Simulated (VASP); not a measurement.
# Ag in VASP: single point with PBE+D3(BJ)

Aim: the single point of Ag with PBE+D3(BJ).

Everything below comes from runs of VASP 6.6.1. Logs are shortened: lines on timing, memory, paths and dates and some standing lists are left out, and cuts for length are marked.

### 1 The cell of the first run

The cell holds a slab with vacuum, 4 atoms: a = 3.003 Å, b = 3.003 Å, c = 28.334 Å, α = 90.00°, β = 90.00°, γ = 120.00°.

### 2 Single point, PBE+D3(BJ)

INCAR

```
PREC = Accurate
ENCUT = 400
EDIFF = 1E-6
ISMEAR = 1
SIGMA = 0.1
LREAL = F
LASPH = T
NELM = 120
ALGO = Normal
ISIF = 2
LWAVE = F
LCHARG = F
LDIPOL = T
IDIPOL = 3
DIPOL = 0.5 0.5 0.659
GGA = PE
IVDW = 12
NBANDS = 30
GGA_COMPAT = F
NELMDL = -8
```

KPOINTS

```
Automatic mesh
0
Gamma
  15 15 1
```

POSCAR

```
Ag
1.0
    3.0028735933      0.0000000291      0.0000000000
   -1.5014368219      2.6005648016      0.0000000000
    0.0000000000      0.0000000000     28.3338459875
Ag
4
Direct
    0.3333333333      0.6666666667      0.5358584934
    1.0000000000      0.0000000000      0.6173438646
    0.6666666667      0.3333333333      0.7007146244
    0.3333333333      0.6666666667      0.7831538923
```

Potentials or basis: VASP PAW PBE potentials, release 64 (Ag).

Launch:

```bash
$ cat potpaw_PBE.64/Ag/POTCAR > POTCAR
$ mpirun -np 1 vasp_std > vasp.out
```

OUTCAR:

```text
PREC = Accurate
   ENCUT = 400
   EDIFF = 1E-6
   ISMEAR = 1
   LREAL = F
   LASPH = T
   NELM = 120
   ISIF = 2
   GGA = PE
   IVDW = 12
   NELMDL = -8
 IVDW          = 12

 ion  position               nearest neighbor table
   1  0.333  0.667  0.536-   2 2.89   2 2.89   2 2.89
   2  0.000  0.000  0.617-   1 2.89   1 2.89   1 2.89   3 2.93   3 2.93   3 2.93
   3  0.667  0.333  0.701-   4 2.91   4 2.91   4 2.91   2 2.93   2 2.93   2 2.93
   4  0.333  0.667  0.783-   3 2.91   3 2.91   3 2.91

  LATTYP: Found a hexagonal cell.
 ALAT       =     3.0028735933
 C/A-ratio  =     9.4355773252

  Lattice vectors:

 A1 = (   3.0028735933,   0.0000000291,   0.0000000000)
 A2 = (  -1.5014368219,   2.6005648016,   0.0000000000)
 A3 = (   0.0000000000,   0.0000000000,  28.3338459875)

Analysis of symmetry for initial positions (statically):
=====================================================================
 Subroutine PRICEL returns:
 Original cell was already a primitive cell.

 Routine SETGRP: Setting up the symmetry group for a
 hexagonal supercell.

 Subroutine GETGRP returns: Found  6 space group operations
 (whereof  6 operations were pure point group operations)
 out of a pool of 24 trial point group operations.

The static configuration has the point symmetry C_3v.

Analysis of symmetry for dynamics (positions and initial velocities):
=====================================================================
 Subroutine PRICEL returns:
 Original cell was already a primitive cell.

 Routine SETGRP: Setting up the symmetry group for a
 hexagonal supercell.

 Subroutine GETGRP returns: Found  6 space group operations
 (whereof  6 operations were pure point group operations)
 out of a pool of 24 trial point group operations.

The dynamic configuration has the point symmetry C_3v.

 Subroutine INISYM returns: Found  6 space group operations
 (whereof  6 operations are pure point group operations),
 and found     1 'primitive' translations

----------------------------------------------------------------------------------------

                                     Primitive cell

  volume of cell :     221.2637

  direct lattice vectors                    reciprocal lattice vectors
     3.002873593  0.000000029  0.000000000     0.333014349  0.192265928  0.000000000
    -1.501436822  2.600564802  0.000000000    -0.000000004  0.384531850  0.000000000
     0.000000000  0.000000000 28.333845987     0.000000000  0.000000000  0.035293479

  length of vectors
     3.002873593  3.002873593 28.333845987     0.384531850  0.384531850  0.035293479

  position of ions in fractional coordinates (direct lattice)
     0.333333333  0.666666667  0.535858493
     0.000000000  0.000000000  0.617343865
     0.666666667  0.333333333  0.700714624
     0.333333333  0.666666667  0.783153892

  ion indices of the primitive-cell ions
   primitive index   ion index
                 1           1
                 2           2
                 3           3
                 4           4

----------------------------------------------------------------------------------------

 KPOINTS: Automatic mesh

Automatic generation of k-mesh.
 Grid dimensions read from file:
 generate k-points for:   15   15    1

 Generating k-lattice:

  Cartesian coordinates                     Fractional coordinates (reciprocal lattice)
     0.022200957  0.012817729  0.000000000     0.066666667  0.000000000  0.000000000
    -0.000000000  0.025635457  0.000000000     0.000000000  0.066666667  0.000000000
     0.000000000  0.000000000  0.035293479     0.000000000  0.000000000  1.000000000

  Length of vectors
     0.025635457  0.025635457  0.035293479

  Shift w.r.t. Gamma in fractional coordinates (k-lattice)
     0.000000000  0.000000000  0.000000000

 Subroutine IBZKPT returns following result:
 ===========================================

 Found     27 irreducible k-points:

 Following reciprocal coordinates:
            Coordinates               Weight
  0.000000  0.000000  0.000000      1.000000
  0.066667  0.000000  0.000000      6.000000
  0.133333 -0.000000  0.000000      6.000000
  0.200000  0.000000  0.000000      6.000000
  0.266667 -0.000000  0.000000      6.000000
  0.333333 -0.000000  0.000000      6.000000
[... 16 lines left out ...]
  0.333333  0.200000  0.000000     12.000000
  0.400000  0.200000  0.000000      6.000000
 [... further k-points ...]
   k-points           NKPTS =     27   k-points in BZ     NKDIM =     27   number of bands    NBANDS=     30
   number of dos      NEDOS =    301   number of ions     NIONS =      4
   total plane-waves  NPLWV =  76800
   dimension x,y,z NGX =    20 NGY =   20 NGZ =  192
   dimension x,y,z NGXF=    40 NGYF=   40 NGZF=  384
   ions per type =               4
   NGX,Y,Z   is equivalent  to a cutoff of  11.07, 11.07, 11.27 a.u.
   NGXF,Y,Z  is equivalent  to a cutoff of  22.14, 22.14, 22.53 a.u.
 SYSTEM =  unknown system
   PREC   = accura    normal or accurate (medium, high low for compatibility)
   ISTART =      0    job   : 0-new  1-cont  2-samecut
   ICHARG =      2    charge: 1-file 2-atom 10-const
   ISPIN  =      1    spin polarized calculation?
   LNONCOLLINEAR =      F non collinear calculations
   LSORBIT =      F    spin-orbit coupling
   LASPH  =      T    aspherical Exc in radial PAW
   ENCUT  =  400.0 eV  29.40 Ry    5.42 a.u.   4.90  4.90 46.21*2*pi/ulx,y,z
   NELM   =    120;   NELMIN=  2; NELMDL= -8     # of ELM steps
   EDIFF  = 0.1E-05   stopping-criterion for ELM
   LREAL  =      F    real-space projection
   EDIFFG = 0.1E-04   stopping-criterion for IOM
   NSW    =      0    number of steps for IOM
   IBRION =     -1    ionic relax: 0-MD 1-quasi-New 2-CG
   NFREE  =      0    steps in history (QN), initial steepest desc. (CG)
   ISIF   =      2    stress and relaxation
   ISYM   =      2    0-nonsym 1-usesym 2-fastsym
   POTIM  = 0.5000    time-step for ionic-motion
   TEBEG  =    0.0;   TEEND  =   0.0 temperature during run
   PSTRESS=    0.0 pullay stress
   NELECT =      44.0000    total number of electrons
   NUPDOWN=      -1.0000    fix difference up-down
   EMIN   =  10.00;   EMAX   =-10.00  energy-range for DOS
   EFERMI =   0.00;   METHOD = LEGACY
   ISMEAR =     1;   SIGMA  =   0.10  broadening in eV -4-tet -1-fermi 0-gaus
   EFERMI_NEDOS =   21; number of points for ismear=-14 and -15
   IALGO  =     38    algorithm
   IMIX   =      4    mixing-type and parameters
     AMIX     =   0.40;   BMIX     =  1.00
     AMIX_MAG =   1.60;   BMIX_MAG =  1.00
  volume/ion in A,a.u.               =      55.32       373.29
  Fermi-wavevector in a.u.,A,eV,Ry     =   0.955555  1.805737 12.423277  0.913085
  Thomas-Fermi vector in A             =   2.084403
   LORBIT       =      0    0 simple, 1 ext, 2 COOP (PROOUT), +10 PAW based schemes
   GGA     = PE    functional components
   LHFCALC =     F    Hartree Fock is set to
   AEXX    =    0.0000 exact exchange contribution
   IVDW    =    12    specifies the selected vdW correction
   LEPSILON=     F    determine dielectric tensor
   LRPA    =     F    only Hartree local field effects (RPA)
 non-spin polarized calculation
 Methfessel and Paxton  Order N= 1 SIGMA  =   0.10
  energy-cutoff  :      400.00
  volume of cell :      221.26
 maximum number of plane-waves:      4101
 NGX is ok and might be reduce to    20

 dipolmoment           0.000000      0.000000     -0.005545 electrons x Angstroem

 number of electron      44.0000006 magnetization

 dipolmoment           0.000000      0.000000      0.000554 electrons x Angstroem

 Free energy of the ion-electron system (eV)
  ---------------------------------------------------
  ext. energy  EPLUGINS =         0.00000000
  ---------------------------------------------------
  free energy    TOTEN  =       -10.09669022 eV

  energy without entropy =      -10.09622283  energy(sigma->0) =      -10.09653443

 E-fermi :  -0.3382     XC(G=0):  -4.5071

 val. band max:       -0.3503843351   @ k =   0.2667   0.2667   0.0000
 cond. band min:      -0.3124695736   @ k =   0.2000   0.2000   0.0000
 fundamental gap:      0.0379147615
 Fermi energy:        -0.3381639514

 k-point     1 :       0.0000    0.0000    0.0000
  band No.  band energies     occupation
      1      -7.3508      2.00000
      2      -6.4627      2.00000
      3      -6.2169      2.00000
      4      -6.0339      2.00000
      5      -5.0226      2.00000
      6      -5.0226      2.00000
[... 22 lines left out ...]
     29       4.6744      0.00000
     30       5.8711      0.00000

 k-point     2 :       0.0667    0.0000    0.0000
  band No.  band energies     occupation
      1      -7.2414      2.00000
      2      -6.3712      2.00000
      3      -6.1413      2.00000
      4      -5.9591      2.00000
      5      -5.0936      2.00000
      6      -5.0445      2.00000
[... 22 lines left out ...]
     29       4.7620      0.00000
     30       5.9686      0.00000

 k-point     3 :       0.1333   -0.0000    0.0000
  band No.  band energies     occupation
      1      -6.9321      2.00000
      2      -6.1422      2.00000
      3      -5.9354      2.00000
      4      -5.7723      2.00000
      5      -5.2412      2.00000
      6      -5.1238      2.00000
[... 22 lines left out ...]
     29       5.0272      0.00000
     30       6.2601      0.00000

 k-point     4 :       0.2000    0.0000    0.0000
  band No.  band energies     occupation
      1      -6.5057      2.00000
      2      -5.9433      2.00000
      3      -5.7443      2.00000
      4      -5.5907      2.00000
      5      -5.3440      2.00000
      6      -5.2166      2.00000
[... 616 lines left out ...]
     29       6.9308      0.00000
     30       7.4151      0.00000

 k-point    23 :       0.3333    0.2000    0.0000
  band No.  band energies     occupation
      1      -6.0051      2.00000
      2      -5.8850      2.00000
      3      -5.7967      2.00000
      4      -5.5614      2.00000
      5      -5.4296      2.00000
      6      -5.3923      2.00000
[... 22 lines left out ...]
     29       6.8202      0.00000
     30       7.3440      0.00000

 k-point    24 :       0.4000    0.2000    0.0000
  band No.  band energies     occupation
      1      -6.0360      2.00000
      2      -5.8857      2.00000
      3      -5.8184      2.00000
      4      -5.5624      2.00000
      5      -5.4818      2.00000
      6      -5.4037      2.00000
[... 22 lines left out ...]
     29       6.4906      0.00000
     30       7.0692      0.00000

 [... further k-points ...]

------------------------ aborting loop because EDIFF is reached ----------------------------------------

 vacuum level on the upper side and lower side of the slab       (xc-potential included)        -0.017        -0.028

 Edisp (eV)   -1.66461

 E8    (eV) :    -0.7530

  FORCE on cell =-STRESS in cart. coord.  units (eV):
  Direction    XX          YY          ZZ          XY          YZ          ZX
  --------------------------------------------------------------------------------------
  -------------------------------------------------------------------------------------
  Total      -4.14614    -4.14614    -1.62098     0.00000     0.00000     0.00000
  in kB     -30.02234   -30.02234   -11.73759     0.00000     0.00000     0.00000
  external pressure =      -23.93 kB  Pullay stress =        0.00 kB

 VOLUME and BASIS-vectors are now :
 -----------------------------------------------------------------------------
  energy-cutoff  :      400.00
  volume of cell :      221.26
      direct lattice vectors                 reciprocal lattice vectors
     3.002873593  0.000000029  0.000000000     0.333014349  0.192265928  0.000000000
    -1.501436822  2.600564802  0.000000000    -0.000000004  0.384531850  0.000000000
     0.000000000  0.000000000 28.333845987     0.000000000  0.000000000  0.035293479

 POSITION                                       TOTAL-FORCE (eV/Angst)
 -----------------------------------------------------------------------------------
     -0.00000      1.73371     15.18293        -0.000000     -0.000000      0.128475
      0.00000      0.00000     17.49173         0.000000      0.000000      0.144788
      1.50144      0.86685     19.85394         0.000000     -0.000000     -0.068499
     -0.00000      1.73371     22.18976        -0.000000      0.000000     -0.204763
 -----------------------------------------------------------------------------------
    total drift:                                0.000000      0.000000      0.000508

  FREE ENERGIE OF THE ION-ELECTRON SYSTEM (eV)
  ---------------------------------------------------
  free  energy   TOTEN  =       -11.7612971679 eV

  energy  without entropy=      -11.7608297750  energy(sigma->0) =      -11.76114137

 vacuum level on the upper side and lower side of the slab         3.848         3.835
```

It took 5.1 min on 1 thread of Intel Xeon 8481C, shared host; peak memory 0.3 GiB.

Results:

```
Free energy                : -11.7613 eV
Largest force              : 0.205 eV/Å
Band gap on the k mesh     : zero (bands 22 and 23 overlap by 6.04 eV)
Dispersion energy per atom : -0.416 eV
```

Forces in eV/Å, atoms in the order of the input:
```
Ag   0.000  0.000  0.128
Ag   0.000  0.000  0.145
Ag   0.000  0.000 -0.068
Ag   0.000  0.000 -0.205
```

Levels at points of the mesh, in eV from the Fermi level:
| k point | band 19 | band 20 | band 21 | band 22 | band 23 | band 24 | band 25 | band 26 |
| --- | --- | --- | --- | --- | --- | --- | --- | --- |
| (0.00, 0.00, 0.00) | -3.32 | -3.32 | -3.16 | -3.08 | -3.08 | -0.81 | 0.50 | 3.93 |

The gap in the log of VASP goes by the Fermi energy; the results here count the filled bands.